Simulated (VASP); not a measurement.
# CdS (Fm-3m) in VASP: a series of runs

CdS is run at these levels: r2SCAN; tasks: elastic constants.

Everything below comes from runs of VASP 6.6.1. Logs are shortened: lines on timing, memory, paths and dates and some standing lists are left out, and cuts for length are marked.

### 1 The cell of the first run

The structure is cubic, space group Fm-3m (No. 225). Conventional cell: a = 5.280 Å, b = 5.280 Å, c = 5.280 Å, α = 90.00°, β = 90.00°, γ = 90.00°. Cd (site symmetry m-3m) has 6 S at 2.64 Å within 3.5 Å. S (site symmetry m-3m) has 6 Cd at 2.64 Å within 3.5 Å.

### 2 Elastic constants, r2SCAN

File INCAR:

```
SYSTEM = CdS
PREC = Accurate ; ENCUT = 600
EDIFF = 1E-8 ; ISMEAR = 0
SIGMA = 0.01 ; LREAL = .FALSE.
LASPH = .TRUE. ; NELM = 100
ALGO = Normal ; ISIF = 3
LWAVE = .FALSE. ; LCHARG = .FALSE.
METAGGA = R2SCAN ; LMIXTAU = .TRUE.
IBRION = 6 ; NFREE = 2
POTIM = 0.015 ; NSW = 1
```

File KPOINTS:

```
Automatic mesh
0
G
  8 8 8
  0 0 0
```

File POSCAR:

```
CdS
1.0
    0.0000000000      2.6401667406      2.6401667406
    2.6401667406      0.0000000000      2.6401667406
    2.6401667406      2.6401667406      0.0000000000
Cd S
1 1
Direct
    0.0000000000      0.0000000000      0.0000000000
    0.5000000000      0.5000000000      0.5000000000
```

Potentials or basis: VASP PAW PBE potentials, release 64 (Cd, S).

Command:

```
$ cat potpaw_PBE.64/Cd/POTCAR potpaw_PBE.64/S/POTCAR > POTCAR
$ mpirun -np 1 vasp_std > vasp.out
```

OUTCAR:

```text
SYSTEM = CdS
   PREC = Accurate
   ENCUT = 600
   EDIFF = 1E-8
   ISMEAR = 0
   LREAL = .FALSE.
   LASPH = .TRUE.
   NELM = 100
   ISIF = 3
   METAGGA = R2SCAN
   IBRION = 6
   NFREE = 2
   POTIM = 0.015
   NSW = 1

 ion  position               nearest neighbor table
   1  0.000  0.000  0.000-   2 2.64   2 2.64   2 2.64   2 2.64   2 2.64   2 2.64
   2  0.500  0.500  0.500-   1 2.64   1 2.64   1 2.64   1 2.64   1 2.64   1 2.64

  LATTYP: Found a face centered cubic cell.
 ALAT       =     5.2803334812

  Lattice vectors:

 A1 = (   0.0000000000,   2.6401667406,   2.6401667406)
 A2 = (   2.6401667406,   0.0000000000,   2.6401667406)
 A3 = (   2.6401667406,   2.6401667406,   0.0000000000)

Analysis of symmetry for initial positions (statically):
=====================================================================
 Subroutine PRICEL returns:
 Original cell was already a primitive cell.

 Routine SETGRP: Setting up the symmetry group for a
 face centered cubic supercell.

 Subroutine GETGRP returns: Found 48 space group operations
 (whereof 48 operations were pure point group operations)
 out of a pool of 48 trial point group operations.

The static configuration has the point symmetry O_h .

Analysis of symmetry for dynamics (positions and initial velocities):
=====================================================================
 Subroutine PRICEL returns:
 Original cell was already a primitive cell.

 Routine SETGRP: Setting up the symmetry group for a
 face centered cubic supercell.

 Subroutine GETGRP returns: Found 48 space group operations
 (whereof 48 operations were pure point group operations)
 out of a pool of 48 trial point group operations.

The dynamic configuration has the point symmetry O_h .

 Subroutine INISYM returns: Found 48 space group operations
 (whereof 48 operations are pure point group operations),
 and found     1 'primitive' translations

----------------------------------------------------------------------------------------

                                     Primitive cell

  volume of cell :      36.8065

  direct lattice vectors                    reciprocal lattice vectors
     0.000000000  2.640166741  2.640166741    -0.189381978  0.189381978  0.189381978
     2.640166741  0.000000000  2.640166741     0.189381978 -0.189381978  0.189381978
     2.640166741  2.640166741  0.000000000     0.189381978  0.189381978 -0.189381978

  length of vectors
     3.733759611  3.733759611  3.733759611     0.328019208  0.328019208  0.328019208

  position of ions in fractional coordinates (direct lattice)
     0.000000000  0.000000000  0.000000000
     0.500000000  0.500000000  0.500000000

  ion indices of the primitive-cell ions
   primitive index   ion index
                 1           1
                 2           2

----------------------------------------------------------------------------------------

 KPOINTS: Automatic mesh

Automatic generation of k-mesh.
 Grid dimensions read from file:
 generate k-points for:    8    8    8

 Generating k-lattice:

  Cartesian coordinates                     Fractional coordinates (reciprocal lattice)
    -0.023672747  0.023672747  0.023672747     0.125000000  0.000000000  0.000000000
[... 114 lines left out ...]
  Direction    XX          YY          ZZ          XY          YZ          ZX
  --------------------------------------------------------------------------------------
  -------------------------------------------------------------------------------------
  Total        2.4507113      2.4507113      2.4507113     -0.0000000      0.0000000     -0.0000000
  in kB      106.6789366    106.6789366    106.6789366     -0.0000000      0.0000000     -0.0000000
  external PRESSURE =     106.6789366 kB  Pullay stress =       0.0000000 kB
[... 89 lines left out ...]
  FREE ENERGIE OF THE ION-ELECTRON SYSTEM (eV)
  ---------------------------------------------------
  free  energy   TOTEN  =       -29.3604936262 eV

  energy  without entropy=      -29.3604936262  energy(sigma->0) =      -29.36049363

[... ionic steps 4 to 14 ...]

--------------------------------------- Ionic step       15  -------------------------------------------

 number of electron      18.0000001 magnetization

------------------------ aborting loop because EDIFF is reached ----------------------------------------
[... 67 lines left out ...]
--------------------------------------- Ionic step       17  -------------------------------------------

 number of electron      18.0000004 magnetization

 Free energy of the ion-electron system (eV)
  ---------------------------------------------------
  ext. energy  EPLUGINS =         0.00000000
  ---------------------------------------------------
  free energy    TOTEN  =       -29.40311007 eV

  energy without entropy =      -29.40311007  energy(sigma->0) =      -29.40311007

 E-fermi :   3.8967     XC(G=0): -11.5331

 val. band max:        3.7962024665   @ k =   0.5000   0.0000   0.0000
 cond. band min:       4.5013780860   @ k =   0.5000   0.5000   0.0000
 fundamental gap:      0.7051756195
 Fermi energy:         3.8967441932

 k-point     1 :       0.0000    0.0000    0.0000
  band No.  band energies     occupation
      1     -10.3258      2.00000
      2      -4.3256      2.00000
      3      -4.3249      2.00000
      4      -4.3194      2.00000
      5      -4.3194      2.00000
      6      -4.3191      2.00000
      7       2.7804      2.00000
      8       2.7804      2.00000
      9       2.7806      2.00000
     10       5.8857      0.00000
     11      13.5267      0.00000
     12      13.5267      0.00000
     13      13.5271      0.00000
[... 354 lines left out ...]
  band No.  band energies     occupation
      1      -8.9587      2.00000
      2      -4.6731      2.00000
      3      -4.5061      2.00000
      4      -4.4275      2.00000
      5      -4.0307      2.00000
      6      -3.9102      2.00000
      7      -1.2585      2.00000
      8       1.6600      2.00000
      9       2.6613      2.00000
     10       8.4763      0.00000
     11       9.4709      0.00000
     12      11.9716      0.00000
     13      12.8899      0.00000

 [... further k-points ...]

------------------------ aborting loop because EDIFF is reached ----------------------------------------

  FORCE on cell =-STRESS in cart. coord.  units (eV):
  Direction    XX          YY          ZZ          XY          YZ          ZX
  --------------------------------------------------------------------------------------
  -------------------------------------------------------------------------------------
  Total        2.4584181      2.4500169      2.4500169     -0.0000000      0.0000000      0.0000000
  in kB      107.0144106    106.6487098    106.6487098     -0.0000000      0.0000000      0.0000000
  external PRESSURE =     106.7706100 kB  Pullay stress =       0.0000000 kB
[... 17 lines left out ...]
  FREE ENERGIE OF THE ION-ELECTRON SYSTEM (eV)
  ---------------------------------------------------
  free  energy   TOTEN  =       -29.4031100732 eV

  energy  without entropy=      -29.4031100732  energy(sigma->0) =      -29.40311007

 INTERNAL STRAIN TENSORS FROM STRAINED CELLS
 ============================================

 INTERNAL STRAIN TENSOR FOR ION    1 for displacements in x,y,z  (eV/Angst):
          X           Y           Z          XY          YZ          ZX
  --------------------------------------------------------------------------------
  x     0.00000     0.00000     0.00000     0.00000    -0.00000     0.00000
  y     0.00000     0.00000     0.00000    -0.00000     0.00000    -0.00000
  z     0.00000    -0.00000     0.00000     0.00000     0.00000     0.00000

 INTERNAL STRAIN TENSORS FROM DISPLACED ATOMS
 ============================================

 INTERNAL STRAIN TENSOR FOR ION    1 for displacements in x,y,z  (eV/Angst):
          X           Y           Z          XY          YZ          ZX
  --------------------------------------------------------------------------------
  x     0.00000     0.00000     0.00000     0.00000     0.00000     0.00000
  y     0.00000     0.00000     0.00000     0.00000     0.00000     0.00000
  z     0.00000     0.00000     0.00000     0.00000     0.00000     0.00000

 INTERNAL STRAIN TENSOR FOR ION    2 for displacements in x,y,z  (eV/Angst):
          X           Y           Z          XY          YZ          ZX
  --------------------------------------------------------------------------------
  x     0.00000     0.00000     0.00000     0.00000     0.00000     0.00000
  y     0.00000     0.00000     0.00000     0.00000     0.00000     0.00000
  z     0.00000     0.00000     0.00000     0.00000     0.00000     0.00000

 Eigenvectors and eigenvalues of the dynamical matrix
 ----------------------------------------------------

   1 f  =    5.987645 THz    37.621482 2PiTHz  199.726335 cm-1    24.762898 meV
             X         Y         Z           dx          dy          dz
      0.000000  0.000000  0.000000    -0.471541    0.000000    0.000000
      2.640167  2.640167  2.640167     0.881844    0.000000    0.000000
[... 21 lines left out ...]
   6 f/i=    0.002922 THz     0.018357 2PiTHz    0.097456 cm-1     0.012083 meV
             X         Y         Z           dx          dy          dz
      0.000000  0.000000  0.000000     0.000000    0.191405   -0.860821
      2.640167  2.640167  2.640167     0.000000    0.102348   -0.460300

--------------------------------------------------------------------------------------------------------

 ELASTIC MODULI CONTR FROM IONIC RELAXATION (kBar)
 Direction    XX          YY          ZZ          XY          YZ          ZX
 --------------------------------------------------------------------------------
 XX           0.0000      0.0000      0.0000      0.0000      0.0000      0.0000
 YY           0.0000      0.0000      0.0000      0.0000      0.0000      0.0000
 ZZ           0.0000      0.0000      0.0000      0.0000      0.0000      0.0000
 XY           0.0000      0.0000      0.0000      0.0000      0.0000      0.0000
 YZ           0.0000      0.0000      0.0000      0.0000      0.0000      0.0000
 ZX           0.0000      0.0000      0.0000      0.0000      0.0000      0.0000
 --------------------------------------------------------------------------------

 TOTAL ELASTIC MODULI (kBar)
 Direction    XX          YY          ZZ          XY          YZ          ZX
 --------------------------------------------------------------------------------
 XX        2205.8547    678.7627    678.7627      0.0000      0.0000      0.0000
 YY         678.7627   2205.8547    678.7627     -0.0000      0.0000     -0.0000
 ZZ         678.7627    678.7627   2205.8547      0.0000     -0.0000     -0.0000
 XY           0.0000     -0.0000      0.0000    376.0745     -0.0000      0.0000
 YZ           0.0000      0.0000     -0.0000     -0.0000    376.0745      0.0000
 ZX           0.0000     -0.0000     -0.0000      0.0000      0.0000    376.0745
 --------------------------------------------------------------------------------
```

It took 1.9 h on 1 thread of Oxide Virtual Turin-like, shared host; peak memory 0.28 GiB.

Results:

| Property | Result |
| --- | --- |
| Elastic constants C11, C12, C44 | 231, 79, 38 GPa |
| Voigt bulk modulus | 129 GPa |
| Highest phonon frequency at Γ, LO-TO splitting left out | 200 cm⁻¹ |

Phonon frequencies in cm⁻¹ (negative: imaginary):
```tsv
q point	frequencies
(0.000, 0.000, 0.000)	0 0 0 200 200 200
```

Elastic tensor in Voigt notation (GPa, in the Cartesian axes of the cell as first typed):
```
231  79  79   0   0   0
 79 231  79   0   0   0
 79  79 231   0   0   0
  0   0   0  38   0   0
  0   0   0   0  38   0
  0   0   0   0   0  38
```

Clamped-ion elastic tensor (GPa):
```
231  79  79   0   0   0
 79 231  79   0   0   0
 79  79 231   0   0   0
  0   0   0  38   0   0
  0   0   0   0  38   0
  0   0   0   0   0  38
```

On the elastic constants: the cell is under a pressure of 10.7 GPa, the mean of the first three numbers on the first "in kB" line of OUTCAR. By the convention of its IBRION = 6 tables, VASP leaves the pressure out of the nine constants of the upper-left block (C11, C12, …, C33). The slopes of stress against strain, which give the moduli and decide stability, include it. So 10.7 GPa was added to those nine, and the others, such as C44, are unchanged. That makes C11 231 GPa in place of 221, and the Voigt bulk modulus 129 GPa in place of 119. The table in the OUTCAR excerpt is as VASP printed it.

Caveat: the cell is under stress, which shifts elastic constants; the PAW data sets were made with another functional, which shifts forces and pressure a little.

(Continued in part 2 of 2.)
